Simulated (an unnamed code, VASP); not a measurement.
# Two plane-wave programs on Mg2ZnS3

Contents of INCAR:

```
ALGO     = Normal         # electronic algorithm
EDIFF    = 1E-7           # SCF threshold, eV
EDIFFG   = -0.025         # ionic threshold
ENCUT    = 600            # plane-wave cutoff, eV
GGA      = PE             # functional
IBRION   = 2              # ionic algorithm
ISIF     = 3              # what is computed and relaxed
ISMEAR   = 0              # smearing method
LASPH    = True           # aspherical terms in the spheres
LCHARG   = False          # write CHGCAR
LREAL    = False          # projectors in reciprocal space
LWAVE    = False          # write WAVECAR
NELM     = 60             # most SCF steps
NSW      = 80             # ionic steps
PREC     = Accurate       # precision mode
SIGMA    = 0.1            # smearing width, eV
```

File KPOINTS:

```
k-points
0
Gamma
  2 2 2
```

The input POSCAR:

```
Mg2ZnS3
1.0
    0.0557687038     -0.0821163543     -6.4129242559
    0.1089018989      6.7248033919      0.0880701305
    5.8385744452     -3.2680657664     -0.0958471673
Mg Zn S
4 2 6
Direct
    0.4931667628      0.5018737675      0.6653078561
    0.4761453769      0.8499118813      0.3432869865
    0.9814194545      0.5139966235      0.3214130157
    0.9603320508      0.1701873736      0.6557857486
    0.4953512411      0.1797142074      0.0147505663
    0.9905702041      0.8513167778      0.0201969217
    0.6290530817      0.8317685337     -0.0169134992
    0.6335417332      0.1511433260      0.7003630234
    0.6145585246      0.4790954926      0.3109073693
    0.1281579565      0.1599896298      0.0132530781
    0.1562520959      0.5080304832      0.6636893672
    0.1214515177      0.8029719036      0.3079595663
```

Input for the unnamed code:

```yaml
crystal:
  lattice:
    - [0.0557687038, -0.0821163543, -6.4129242559]
    - [0.1089018989, 6.7248033919, 0.0880701305]
    - [5.8385744452, -3.2680657664, -0.0958471673]
  atoms:
    - { symbol: Mg, position: [0.4931667628, 0.5018737675, 0.6653078561] }
    - { symbol: Mg, position: [0.4761453769, 0.8499118813, 0.3432869865] }
    - { symbol: Mg, position: [0.9814194545, 0.5139966235, 0.3214130157] }
    - { symbol: Mg, position: [0.9603320508, 0.1701873736, 0.6557857486] }
    - { symbol: Zn, position: [0.4953512411, 0.1797142074, 0.0147505663] }
    - { symbol: Zn, position: [0.9905702041, 0.8513167778, 0.0201969217] }
    - { symbol: S, position: [0.6290530817, 0.8317685337, -0.0169134992] }
    - { symbol: S, position: [0.6335417332, 0.151143326, 0.7003630234] }
    - { symbol: S, position: [0.6145585246, 0.4790954926, 0.3109073693] }
    - { symbol: S, position: [0.1281579565, 0.1599896298, 0.0132530781] }
    - { symbol: S, position: [0.1562520959, 0.5080304832, 0.6636893672] }
    - { symbol: S, position: [0.1214515177, 0.8029719036, 0.3079595663] }
basis:
  ecutwfc: 420
kpoints:
  mp_grid: { grid: [2, 2, 2] }
hamiltonian:
  xc: pbe
scf:
  occupations: { method: gaussian, width: 0.1 }
  lower_state_search: "off"
output:
  forces: true
  stress: true
  eigenvalues: true
relax:
  adjacent_minimum: "off"
  f_tol: 0.025
  max_steps: 60
  cell: { stress_tol: 0.25 }
```

Change from the starting cell: cell x1, atoms moved at random (sigma 0.1 Å) and cell strained at random (1.5 %), then relaxed without symmetry.

Alike in both runs: task relaxation of cell and atoms; functional PBE; k mesh 2 × 2 × 2; occupations gaussian, width 0.1 eV; no spin polarisation.

|  | VASP | unnamed code |
| --- | --- | --- |
| version | VASP 6.6.1 | unnamed code |
| potentials or method | VASP PAW PBE potentials, release 64 (Mg, Zn, S) | scalar-relativistic, plane waves, PAW |
| plane-wave cutoff (eV) | 600 | 420 |
| valence electrons in the cell | 68 | 100 |

The unnamed code gave:

```
gap on the k mesh at the Fermi level, each at its own relaxed structure (eV)  : 2.96
relaxed volume (Å³/atom)                                                      : 22.12
relaxed length of the cell vector where the two differ most in proportion (Å) : 6.899
```

Q: What did VASP give for the same quantities?

A: gap on the k mesh at the Fermi level, each at its own relaxed structure (eV): 2.96; relaxed volume (Å³/atom): 22.10; relaxed length of the cell vector where the two differ most in proportion (Å): 6.897.

VASP's potentials hold 68 valence electrons a cell and the unnamed code's 100, so a difference there can come from the potentials and not from the codes.

The k mesh is coarse, so the values compare programs but aren't converged.

Run times:

- unnamed code: 40 s of wall time on 1 thread of an Intel Xeon Platinum 8375C (Ice Lake), started by `dft run input.yaml --threads 1 --pin off --max-ram 2560MiB --backend cpu --events-out ev --progress --plain --runs-dir out`.

Each run was timed once on a shared host, so it is rough. The unnamed code's time covers its whole relaxation, of 6 steps. The unnamed code was a development build. These times show the scale of the cost.
